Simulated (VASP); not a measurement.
A run of VASP 6.6.1 is set up as follows.

File INCAR:

```
SYSTEM = Ge2TeO3
  PREC = Accurate
  ENCUT = 520
  EDIFF = 1E-7
  ISMEAR = 0
  SIGMA = 0.1
  LREAL = .FALSE.
  LASPH = .TRUE.
  NELM = 100
  ALGO = Normal
  ISIF = 2
  LWAVE = .FALSE.
  LCHARG = .TRUE.
  GGA = PE
  LELF = .TRUE.
  LVHAR = .TRUE.
  NBANDS = 35
```

KPOINTS

```
Automatic mesh
0
G
  4 4 4
  0 0 0
```

POSCAR

```
Ge2TeO3
1.0
    4.4148477300      0.0000000000      0.0000000000
    0.0000000000      4.4148477300      0.0000000000
    0.0000000000      0.0000000000      5.8175235500
Ge Te O
2 1 3
Direct
    0.5000000000      0.0000000000      0.0000000000
    0.0000000000      0.5000000000      0.0000000000
    0.5000000000      0.5000000000      0.0000000000
    0.5000000000      0.0000000000      0.5000000000
    0.0000000000      0.5000000000      0.5000000000
    0.0000000000      0.0000000000      0.5000000000
```

Potentials or basis: VASP PAW PBE potentials, release 64 (Ge_d, Te, O).

Run with:

```sh
$ cat potpaw_PBE.64/Ge_d/POTCAR potpaw_PBE.64/Te/POTCAR potpaw_PBE.64/O/POTCAR > POTCAR
$ mpirun -np 1 vasp_std > vasp.out
```

Question: Predict the band gap on the k mesh.

Answer: Zero (bands 26 and 27 overlap by 0.28 eV).

Question: What does it give for the pressure?

Answer: 23.5 GPa.

Stress tensor (GPa, compression positive):
```
 45.15   0.00   0.00
  0.00  45.15   0.00
  0.00   0.00 -19.89
```

Caveat: the stress differs along the axes, from -20 to 45 GPa; semilocal functionals underestimate gaps, and a narrow one can read as zero; spin-orbit coupling is left out, which moves the levels of the heavy elements.

Timing: the PBE single point behind this (6 atoms in its input) needed 3.4 min of wall time on one MPI rank of virtual AMD Turin. The host was shared with other jobs, which can slow a run.
